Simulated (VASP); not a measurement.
# LuGe3O (Pm-3m) in VASP: relaxation of cell and atoms with PBE

Aim: the relaxation of cell and atoms of LuGe3O with PBE.

Program: VASP 6.6.1. These are calculated values, not measurements. Logs are shortened: lines on timing, memory, paths and dates and some standing lists are left out, and cuts for length are marked.

### Step 1. The cell of the first run

It takes space group Pm-3m (No. 221, cubic). Conventional cell: a = 4.398 Å, b = 4.398 Å, c = 4.398 Å, α = 90.00°, β = 90.00°, γ = 90.00°. Within 4.1 Å of Lu (site symmetry m-3m) lie 12 Ge at 3.11 Å and 8 O at 3.81 Å. Within 2.9 Å of Ge (site symmetry 4/mmm) lie 2 O at 2.20 Å. O (site symmetry m-3m) has 6 Ge at 2.20 Å within 2.9 Å.

The cell was generated, and may not be a known phase.

### Step 2. Relaxation of cell and atoms, PBE

Contents of INCAR:

```
SYSTEM = LuGe3O
PREC     = Accurate       ! precision mode
ENCUT    = 600            ! plane-wave cutoff, eV
EDIFF    = 1E-6           ! SCF threshold, eV
ISMEAR   = 0              ! smearing method
SIGMA    = 0.1            ! smearing width, eV
LREAL    = .FALSE.        ! projectors in reciprocal space
LASPH    = .TRUE.         ! aspherical terms in the spheres
NELM     = 100            ! most SCF steps
ALGO     = Normal         ! electronic algorithm
ISIF     = 3              ! what is computed and relaxed
LWAVE    = .FALSE.        ! write WAVECAR
LCHARG   = .FALSE.        ! write CHGCAR
GGA      = PE             ! functional
IBRION   = 2              ! ionic algorithm
NSW      = 100            ! ionic steps
EDIFFG   = -0.01          ! ionic threshold
```

Contents of KPOINTS:

```
Automatic mesh
0
G
  8 8 8
  0 0 0
```

Contents of POSCAR:

```
LuGe3O
1.0
    4.3975458500      0.0000000000      0.0000000000
    0.0000000000      4.3975458500      0.0000000000
    0.0000000000      0.0000000000      4.3975458500
Lu Ge O
1 3 1
Direct
    0.0000000000      0.0000000000      0.0000000000
    0.0000000000      0.5000000000      0.5000000000
    0.5000000000      0.0000000000      0.5000000000
    0.5000000000      0.5000000000      0.0000000000
    0.5000000000      0.5000000000      0.5000000000
```

Potentials or basis: VASP PAW PBE potentials, release 64 (Lu, Ge_d, O).

Launch:

```
cat potpaw_PBE.64/Lu/POTCAR potpaw_PBE.64/Ge_d/POTCAR potpaw_PBE.64/O/POTCAR > POTCAR
mpirun -np 1 vasp_std > vasp.out
```

OUTCAR:

```text
SYSTEM = LuGe3O
   PREC = Accurate
   ENCUT = 600
   EDIFF = 1E-6
   ISMEAR = 0
   LREAL = .FALSE.
   LASPH = .TRUE.
   NELM = 100
   ISIF = 3
   GGA = PE
   IBRION = 2
   NSW = 100
   EDIFFG = -0.01

 ion  position               nearest neighbor table
   1  0.000  0.000  0.000-   2 3.11   3 3.11   4 3.11   2 3.11   3 3.11   2 3.11   4 3.11   2 3.11
                             3 3.11   4 3.11   3 3.11   4 3.11
   2  0.000  0.500  0.500-   5 2.20   5 2.20   1 3.11   1 3.11   1 3.11   1 3.11
   3  0.500  0.000  0.500-   5 2.20   5 2.20   1 3.11   1 3.11   1 3.11   1 3.11
   4  0.500  0.500  0.000-   5 2.20   5 2.20   1 3.11   1 3.11   1 3.11   1 3.11
   5  0.500  0.500  0.500-   2 2.20   3 2.20   4 2.20   4 2.20   3 2.20   2 2.20

  LATTYP: Found a simple cubic cell.
 ALAT       =     4.3975458500

  Lattice vectors:

 A1 = (   4.3975458500,   0.0000000000,   0.0000000000)
 A2 = (   0.0000000000,   4.3975458500,   0.0000000000)
 A3 = (   0.0000000000,   0.0000000000,   4.3975458500)

Analysis of symmetry for initial positions (statically):
=====================================================================
 Subroutine PRICEL returns:
 Original cell was already a primitive cell.

 Routine SETGRP: Setting up the symmetry group for a
 simple cubic supercell.

 Subroutine GETGRP returns: Found 48 space group operations
 (whereof 48 operations were pure point group operations)
 out of a pool of 48 trial point group operations.

The static configuration has the point symmetry O_h .

Analysis of symmetry for dynamics (positions and initial velocities):
=====================================================================
 Subroutine PRICEL returns:
 Original cell was already a primitive cell.

 Routine SETGRP: Setting up the symmetry group for a
 simple cubic supercell.

 Subroutine GETGRP returns: Found 48 space group operations
 (whereof 48 operations were pure point group operations)
 out of a pool of 48 trial point group operations.

The dynamic configuration has the point symmetry O_h .

 Subroutine INISYM returns: Found 48 space group operations
 (whereof 48 operations are pure point group operations),
 and found     1 'primitive' translations

----------------------------------------------------------------------------------------

                                     Primitive cell

  volume of cell :      85.0415

  direct lattice vectors                    reciprocal lattice vectors
     4.397545850  0.000000000  0.000000000     0.227399562  0.000000000  0.000000000
     0.000000000  4.397545850  0.000000000     0.000000000  0.227399562  0.000000000
     0.000000000  0.000000000  4.397545850     0.000000000  0.000000000  0.227399562
[... 104 lines left out ...]
   EFERMI =   0.00;   METHOD = LEGACY
   ISMEAR =     0;   SIGMA  =   0.10  broadening in eV -4-tet -1-fermi 0-gaus
   EFERMI_NEDOS =   21; number of points for ismear=-14 and -15
   IALGO  =     38    algorithm
   IMIX   =      4    mixing-type and parameters
     AMIX     =   0.40;   BMIX     =  1.00
     AMIX_MAG =   1.60;   BMIX_MAG =  1.00
  volume/ion in A,a.u.               =      17.01       114.78
  Fermi-wavevector in a.u.,A,eV,Ry     =   1.555866  2.940160 32.935864  2.420718
  Thomas-Fermi vector in A             =   2.659745
   LORBIT       =      0    0 simple, 1 ext, 2 COOP (PROOUT), +10 PAW based schemes
   GGA     = PE    functional components
   LHFCALC =     F    Hartree Fock is set to
   AEXX    =    0.0000 exact exchange contribution
   IVDW    =     0    specifies the selected vdW correction
   LEPSILON=     F    determine dielectric tensor
   LRPA    =     F    only Hartree local field effects (RPA)
 conjugate gradient relaxation of ions
 non-spin polarized calculation
 Gauss-broadening in eV      SIGMA  =   0.10
  energy-cutoff  :      600.00
  volume of cell :       85.04
 maximum number of plane-waves:      2897
 NGX is ok and might be reduce to    36

--------------------------------------- Ionic step        1  -------------------------------------------

 number of electron      73.0000045 magnetization

 Free energy of the ion-electron system (eV)
  ---------------------------------------------------
  ext. energy  EPLUGINS =         0.00000000
  ---------------------------------------------------
  free energy    TOTEN  =       -24.87380648 eV

  energy without entropy =      -24.85922847  energy(sigma->0) =      -24.86651747

------------------------ aborting loop because EDIFF is reached ----------------------------------------

  FORCE on cell =-STRESS in cart. coord.  units (eV):
  Direction    XX          YY          ZZ          XY          YZ          ZX
  --------------------------------------------------------------------------------------
  -------------------------------------------------------------------------------------
  Total        1.5420333      1.5420333      1.5420333     -0.0000000      0.0000000     -0.0000000
  in kB       29.0518103     29.0518103     29.0518103     -0.0000000      0.0000000     -0.0000000
  external PRESSURE =      29.0518103 kB  Pullay stress =       0.0000000 kB
[... 65 lines left out ...]
--------------------------------------- Ionic step        3  -------------------------------------------

 number of electron      72.9999973 magnetization

 Free energy of the ion-electron system (eV)
  ---------------------------------------------------
  ext. energy  EPLUGINS =         0.00000000
  ---------------------------------------------------
  free energy    TOTEN  =       -24.89948671 eV

  energy without entropy =      -24.88282359  energy(sigma->0) =      -24.89115515

 E-fermi :   5.6411     XC(G=0): -11.4085

 val. band max:        5.6243374416   @ k =   0.1250   0.0000   0.0000
 cond. band min:       5.6768368400   @ k =   0.3750   0.2500   0.0000
 fundamental gap:      0.0524993983
 Fermi energy:         5.6410814679

 k-point     1 :       0.0000    0.0000    0.0000
  band No.  band energies     occupation
      1     -50.8038      2.00000
      2     -21.4617      2.00000
      3     -21.4617      2.00000
      4     -21.4617      2.00000
      5     -19.1532      2.00000
      6     -19.0156      2.00000
[... 1093 lines left out ...]
     42       9.9065      0.00000
     43      10.1237      0.00000

 [... further k-points ...]

------------------------ aborting loop because EDIFF is reached ----------------------------------------

  FORCE on cell =-STRESS in cart. coord.  units (eV):
  Direction    XX          YY          ZZ          XY          YZ          ZX
  --------------------------------------------------------------------------------------
  -------------------------------------------------------------------------------------
  Total       -0.0158721     -0.0158721     -0.0158721      0.0000000      0.0000000     -0.0000000
  in kB       -0.2889815     -0.2889815     -0.2889815      0.0000000      0.0000000     -0.0000000
  external PRESSURE =      -0.2889815 kB  Pullay stress =       0.0000000 kB
[... 20 lines left out ...]
  FREE ENERGIE OF THE ION-ELECTRON SYSTEM (eV)
  ---------------------------------------------------
  free  energy   TOTEN  =       -24.8994867127 eV

  energy  without entropy=      -24.8828235894  energy(sigma->0) =      -24.89115515

 reached required accuracy - stopping structural energy minimisation
```

CONTCAR:

```text
LuGe3O
   1.00000000000000
     4.4479372355351341   -0.0000000000000000   -0.0000000000000000
    -0.0000000000000000    4.4479372355351341   -0.0000000000000000
     0.0000000000000000    0.0000000000000000    4.4479372355351341
  Lu              Ge              O
     1     3     1
Direct
     0.0000000000000000    0.0000000000000000    0.0000000000000000
     0.0000000000000000    0.5000000000000000    0.5000000000000000
     0.5000000000000000    0.0000000000000000    0.5000000000000000
     0.5000000000000000    0.5000000000000000    0.0000000000000000
     0.5000000000000000    0.5000000000000000    0.5000000000000000

  0.00000000E+00  0.00000000E+00  0.00000000E+00
  0.00000000E+00  0.00000000E+00  0.00000000E+00
  0.00000000E+00  0.00000000E+00  0.00000000E+00
  0.00000000E+00  0.00000000E+00  0.00000000E+00
  0.00000000E+00  0.00000000E+00  0.00000000E+00
```

It took 7.2 min on 1 thread of Intel Xeon Platinum 8488C (Sapphire Rapids), shared host; peak memory 0.31 GiB.

Results:

```
Free energy                           : -24.8995 eV
Relaxed volume                        : 17.60 Å³/atom
Relaxed cell                          : a = 4.448 Å, b = 4.448 Å, c = 4.448 Å, α = 90.00°, β = 90.00°, γ = 90.00°
Space group after relaxing (to 0.1 Å) : Pm-3m (No. 221)
Energy gained by relaxing             : 5.1 meV/atom
Ionic steps                           : 3
Pressure after relaxing               : 0.0 GPa
Band gap on the k mesh                : zero (an odd number of electrons rules out a gap without spin polarisation)
```

Step by step:
```tsv
step	energy change (eV)	largest force (eV/Å)	pressure (GPa)	volume (Å³)
1	0.0000	0.0000	2.91	85.04
2	-0.0234	0.0000	-0.69	88.89
3	-0.0257	0.0000	-0.03	88.00
```

Final structure:
```
CELL_PARAMETERS angstrom
4.44794 0.00000 0.00000
0.00000 4.44794 0.00000
0.00000 0.00000 4.44794
ATOMIC_POSITIONS crystal
Lu 0.00000 0.00000 0.00000
Ge 0.00000 0.50000 0.50000
Ge 0.50000 0.00000 0.50000
Ge 0.50000 0.50000 0.00000
O 0.50000 0.50000 0.50000
```

Caveat: spin-orbit coupling is left out, which moves the levels of the heavy elements; an odd number of electrons without spin polarisation forces a metal; a magnetic or distorted state may lie lower.

The gap in the log of VASP goes by the Fermi energy; the results here count the filled bands.